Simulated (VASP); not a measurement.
Here is a VASP 6.6.1 calculation.

Contents of INCAR:

```
SYSTEM = Si2BN
ALGO = Normal
EDIFF = 1E-7
ENCUT = 520
GGA = PE
ISIF = 2
ISMEAR = 0
LASPH = .TRUE.
LCHARG = .TRUE.
LELF = .TRUE.
LREAL = .FALSE.
LVHAR = .TRUE.
LWAVE = .FALSE.
NBANDS = 26
NELM = 60
PREC = Accurate
SIGMA = 0.1
```

The input KPOINTS:

```
k-points
0
G
  4 6 4
  0 0 0
```

POSCAR

```
Si2BN
1.0
    3.8169318689      0.0000000000      0.0000000000
    0.0000000000      3.5902827588      0.0000000000
   -0.1268378405      0.0000000000      6.1033577770
Si B N
4 2 2
Direct
    0.4020168781      0.0000000000      0.7525848414
    0.4322874469      0.0000000000      0.2601307002
    0.8796813201      0.5000000000      0.4976531356
    0.8731252442      0.5000000000      0.0007939968
    0.1008775617      0.0000000000      0.0005257267
    0.1014193001      0.0000000000      0.4957563705
    0.6051254498      0.5000000000      0.7461397089
    0.6054667992      0.5000000000      0.2464155199
```

Potentials or basis: VASP PAW PBE potentials, release 64 (Si, B, N).

Launch:

```sh
$ cat potpaw_PBE.64/Si/POTCAR potpaw_PBE.64/B/POTCAR potpaw_PBE.64/N/POTCAR > POTCAR
$ mpirun -np 1 vasp_std > vasp.out
```

Problem. What does it give for the band gap on the k mesh?

Solution. Zero (band 16 reaches 9.63 eV, above the bottom of band 17 at 8.07 eV).

Problem. Predict the largest force.

Solution. 1.515 eV/Å.

Forces on the atoms (eV/Å):
```
Si  -0.156  0.000 -0.063
Si  -1.180  0.000 -0.949
Si   0.149  0.000  0.262
Si   0.505  0.000 -0.171
B   -0.023  0.000  0.667
B   -0.403  0.000 -0.078
N    0.454  0.000 -0.031
N    0.654  0.000  0.363
```

Caveat: the k points lie up to 0.41 Å⁻¹ apart; forces of over 1 eV/Å act on the atoms, so gaps and moduli don't describe the material at rest.

The PBE single point behind this (8 atoms in its input) took 2.1 min of wall time on one MPI rank of Intel Xeon 6975P-C. The host was shared with other jobs.
